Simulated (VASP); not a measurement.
# B2Ru3 (P-3m1) in VASP: a series of runs, part 2 of 2

VASP 6.6.1. The steps go on from the part before.

**4. Relaxation of cell and atoms, PBE**

This run uses another cell than the first one, of 10.63 Å³/atom.

File INCAR:

```
ALGO = Normal ; EDIFF = 1E-7
EDIFFG = -0.08 ; ENCUT = 500
GGA = PE ; GGA_COMPAT = F
IBRION = 2 ; ISIF = 3
ISMEAR = 0 ; LASPH = T
LCHARG = F ; LREAL = F
LWAVE = F ; NELM = 120
NELMIN = 4 ; NSW = 36
PREC = Accurate ; SIGMA = 0.2
```

File KPOINTS:

```
k-points
0
Gamma
  5 5 4
```

File POSCAR:

```
B2Ru3
1.0
    3.8000000000      0.0000000000      0.0000000000
   -1.9000000000      3.2908965300      0.0000000000
    0.0000000000      0.0000000000      4.2500000000
B Ru
2 3
Direct
    0.3333333300      0.6666666700      0.1490000000
    0.6666666700      0.3333333300      0.8510000000
    0.3333333300      0.6666666700      0.6480000000
    0.6666666700      0.3333333300      0.3520000000
    0.0000000000      0.0000000000      0.0000000000
```

Potentials or basis: VASP PAW PBE potentials, release 64 (B, Ru_pv).

Launch:

```
cat potpaw_PBE.64/B/POTCAR potpaw_PBE.64/Ru_pv/POTCAR > POTCAR
mpirun -np 1 vasp_std > vasp.out
```

OUTCAR:

```text
EDIFF = 1E-7
   EDIFFG = -0.08
   ENCUT = 500
   GGA = PE
   IBRION = 2
   ISIF = 3
   ISMEAR = 0
   LASPH = T
   LREAL = F
   NELM = 120
   NELMIN = 4
   NSW = 36
   PREC = Accurate

 ion  position               nearest neighbor table
   1  0.333  0.667  0.149-   3 2.12   3 2.13   5 2.28   5 2.28   5 2.28   4 2.36   4 2.36   4 2.36

   2  0.667  0.333  0.851-   4 2.12   4 2.13   5 2.28   5 2.28   5 2.28   3 2.36   3 2.36   3 2.36

   3  0.333  0.667  0.648-   1 2.12   1 2.13   2 2.36   2 2.36   2 2.36   4 2.53   4 2.53   4 2.53
                             5 2.66   5 2.66   5 2.66
   4  0.667  0.333  0.352-   2 2.12   2 2.13   1 2.36   1 2.36   1 2.36   3 2.53   3 2.53   3 2.53
                             5 2.66   5 2.66   5 2.66
   5  0.000  0.000  0.000-   1 2.28   2 2.28   1 2.28   2 2.28   2 2.28   1 2.28   3 2.66   4 2.66
                             4 2.66   3 2.66   4 2.66   3 2.66

  LATTYP: Found a hexagonal cell.
 ALAT       =     3.8000000000
 C/A-ratio  =     1.1184210526

  Lattice vectors:

 A1 = (   3.8000000000,   0.0000000000,   0.0000000000)
 A2 = (  -1.9000000000,   3.2908965300,   0.0000000000)
 A3 = (   0.0000000000,   0.0000000000,   4.2500000000)

Analysis of symmetry for initial positions (statically):
=====================================================================
 Subroutine PRICEL returns:
 Original cell was already a primitive cell.

 Routine SETGRP: Setting up the symmetry group for a
 hexagonal supercell.

 Subroutine GETGRP returns: Found 12 space group operations
 (whereof 12 operations were pure point group operations)
 out of a pool of 24 trial point group operations.

The static configuration has the point symmetry D_3d.

Analysis of symmetry for dynamics (positions and initial velocities):
=====================================================================
 Subroutine PRICEL returns:
 Original cell was already a primitive cell.

 Routine SETGRP: Setting up the symmetry group for a
 hexagonal supercell.

 Subroutine GETGRP returns: Found 12 space group operations
 (whereof 12 operations were pure point group operations)
 out of a pool of 24 trial point group operations.
[... 140 lines left out ...]

 number of electron      48.0000003 magnetization

 Free energy of the ion-electron system (eV)
  ---------------------------------------------------
  ext. energy  EPLUGINS =         0.00000000
  ---------------------------------------------------
  free energy    TOTEN  =       -39.63569939 eV

  energy without entropy =      -39.54002710  energy(sigma->0) =      -39.58786324

------------------------ aborting loop because EDIFF is reached ----------------------------------------

  FORCE on cell =-STRESS in cart. coord.  units (eV):
  Direction    XX          YY          ZZ          XY          YZ          ZX
  --------------------------------------------------------------------------------------
  -------------------------------------------------------------------------------------
  Total        3.3340514      3.3340514     13.5505781      0.0000000      0.0000000      0.0000000
  in kB      100.5069557    100.5069555    408.4902098      0.0000000      0.0000000      0.0000000
  external PRESSURE =     203.1680403 kB  Pullay stress =       0.0000000 kB
[... 26 lines left out ...]
--------------------------------------- Ionic step        2  -------------------------------------------

 number of electron      47.9999995 magnetization

 E-fermi :   8.9192     XC(G=0): -12.6523

 val. band max:        8.8221733053   @ k =   0.4000   0.0000   0.0000
 cond. band min:       8.9690751757   @ k =   0.4000   0.2000   0.2500
 fundamental gap:      0.1469018704
 Fermi energy:         8.9191823962

 k-point     1 :       0.0000    0.0000    0.0000
  band No.  band energies     occupation
      1     -33.7306      2.00000
      2     -33.6980      2.00000
      3     -33.6980      2.00000
      4     -33.6848      2.00000
      5     -33.6848      2.00000
      6     -33.6379      2.00000
[... 587 lines left out ...]
  FREE ENERGIE OF THE ION-ELECTRON SYSTEM (eV)
  ---------------------------------------------------
  free  energy   TOTEN  =       -40.0595198744 eV

  energy  without entropy=      -39.9689211446  energy(sigma->0) =      -40.01422051

[... ionic steps 4 to 11 ...]

--------------------------------------- Ionic step       12  -------------------------------------------

 number of electron      48.0000001 magnetization

------------------------ aborting loop because EDIFF is reached ----------------------------------------
[... 73 lines left out ...]
--------------------------------------- Ionic step       14  -------------------------------------------

 number of electron      47.9999998 magnetization

 Free energy of the ion-electron system (eV)
  ---------------------------------------------------
  ext. energy  EPLUGINS =         0.00000000
  ---------------------------------------------------
  free energy    TOTEN  =       -40.65203102 eV

  energy without entropy =      -40.55977525  energy(sigma->0) =      -40.60590313

 E-fermi :  10.5909     XC(G=0): -13.2806

 val. band max:       10.5430423983   @ k =   0.2000  -0.0000   0.0000
 cond. band min:      10.6230750972   @ k =   0.4000   0.0000   0.0000
 fundamental gap:      0.0800326989
 Fermi energy:        10.5908941514

 k-point     1 :       0.0000    0.0000    0.0000
  band No.  band energies     occupation
      1     -32.2555      2.00000
      2     -32.2304      2.00000
      3     -32.2304      2.00000
      4     -32.2219      2.00000
      5     -32.1826      2.00000
      6     -32.1826      2.00000
[... 548 lines left out ...]
  FREE ENERGIE OF THE ION-ELECTRON SYSTEM (eV)
  ---------------------------------------------------
  free  energy   TOTEN  =       -40.6520310151 eV

  energy  without entropy=      -40.5597752454  energy(sigma->0) =      -40.60590313

 reached required accuracy - stopping structural energy minimisation
```

OSZICAR:

```text
N       E                     dE             d eps       ncg     rms          rms(c)
DAV:   1     0.511190825294E+03    0.51119E+03   -0.27709E+04   952   0.177E+03
DAV:   2    -0.208486846094E+02   -0.53204E+03   -0.51814E+03   992   0.531E+02
DAV:   3    -0.433660969798E+02   -0.22517E+02   -0.21231E+02  1216   0.101E+02
[... 173 lines left out ...]
DAV:   5    -0.406520293067E+02    0.88343E-06   -0.81135E-05  1024   0.591E-02    0.858E-03
DAV:   6    -0.406520295005E+02   -0.19380E-06   -0.79427E-06  1088   0.192E-02    0.768E-03
DAV:   7    -0.406520307504E+02   -0.12499E-05   -0.10339E-06  1036   0.810E-03    0.207E-03
DAV:   8    -0.406520310571E+02   -0.30676E-06   -0.19836E-07   712   0.289E-03    0.531E-04
DAV:   9    -0.406520310151E+02    0.41984E-07   -0.20541E-08   500   0.104E-03
  14 F= -.40652031E+02 E0= -.40605903E+02  d E =-.880532E-03
```

Run time: 8.1 min. Hardware: 1 thread of Intel Xeon 8481C, shared host; peak memory 0.18 GiB.

Results:

- Free energy: -40.6520 eV
- Relaxed volume: 11.38 Å³/atom
- Relaxed cell: a = 3.681 Å, b = 3.681 Å, c = 4.849 Å, α = 90.00°, β = 90.00°, γ = 120.00°
- Space group after relaxing (to 0.1 Å): P-3m1 (No. 164)
- Energy gained by relaxing: 203.3 meV/atom
- Ionic steps: 14
- Pressure after relaxing: -0.2 GPa
- Largest force after relaxing: 0.044 eV/Å
- Band gap on the k mesh: zero (bands 24 and 25 overlap by 0.90 eV)

Forces in eV/Å, atoms in the order of the input:
```
B    0.000  0.000 -0.010
B    0.000  0.000  0.010
Ru   0.000  0.000 -0.044
Ru   0.000  0.000  0.044
Ru   0.000  0.000  0.000
```

Step by step:
```csv
step,energy change (eV),largest force (eV/Å),pressure (GPa),volume (Å³)
1,0.0000,1.0214,20.32,53.15
2,0.1627,0.8248,-28.14,64.03
3,-0.4238,0.8283,-7.11,57.77
4,-0.6961,0.9975,-1.12,56.38
5,-0.7358,1.0921,3.19,55.66
6,-0.8595,0.8604,-1.86,56.81
7,-0.8989,0.6652,-5.04,57.71
8,-0.9746,0.6265,2.25,56.36
9,-0.9759,0.6604,3.40,56.16
10,-1.0135,0.1388,1.23,56.67
11,-1.0135,0.1446,1.25,56.67
12,-1.0148,0.1026,-1.29,57.13
13,-1.0155,0.1188,-0.34,56.96
14,-1.0163,0.0435,-0.16,56.90
```

Final structure:
```
B Ru
1.0
     3.68117    0.00000    0.00000
    -1.84058    3.18798    0.00000
     0.00000    0.00000    4.84853
B Ru
2 3
Direct
  0.33333 0.66667 0.21554
  0.66667 0.33333 0.78446
  0.33333 0.66667 0.67350
  0.66667 0.33333 0.32650
  0.00000 0.00000 0.00000
```

Levels at points of the mesh, in eV from the Fermi level:
| k point | band 21 | band 22 | band 23 | band 24 | band 25 | band 26 | band 27 | band 28 |
| --- | --- | --- | --- | --- | --- | --- | --- | --- |
| (0.00, 0.00, 0.00) | -0.26 | -0.08 | -0.08 | 0.45 | 0.61 | 0.61 | 1.04 | 3.17 |
| (0.00, 0.00, 0.50) | -1.64 | -0.55 | -0.55 | -0.51 | 1.85 | 2.51 | 2.51 | 5.68 |

Caveat: the k points lie up to 0.39 Å⁻¹ apart in the final cell, too coarse for converged energies and pressures of a metal; the relaxation stopped at a loose force limit of 0.08 eV/Å, so its end isn't a converged minimum.

**5. Summary**

| task | cell | gap on the mesh (eV) | pressure (GPa) | largest force (eV/Å) |
| --- | --- | --- | --- | --- |
| single point | a = 3.677, b = 3.677, c = 4.860 Å, angles 90.0, 90.0, 120.0°, 5 atoms, atomic positions A | none | -0.1 | - |
| single point | a = 3.670, b = 3.670, c = 4.875 Å, angles 90.0, 90.0, 120.0°, 5 atoms, atomic positions B | none | 0.4 | 0.01 |
| relaxation of cell and atoms | relaxed from a = 3.800, b = 3.800, c = 4.250 Å, angles 90.0, 90.0, 120.0°, 5 atoms, atomic positions C | none | -0.2 | 0.04 |

Alike in all rows: level PBE; potentials or basis VASP PAW PBE potentials, release 64 (B, Ru_pv); no spin polarisation; k mesh 5 × 5 × 4; cutoff (eV) 500; smearing gaussian 0.2 eV.

Caveats: all runs use coarse meshes; the relaxation stopped at a loose force limit of 0.08 eV/Å, so its end isn't a converged minimum (at least some runs).

Total energies depend on the potentials used, so only differences within one code and one set of settings carry meaning.

The gap in the log of VASP goes by the Fermi energy; the results here count the filled bands.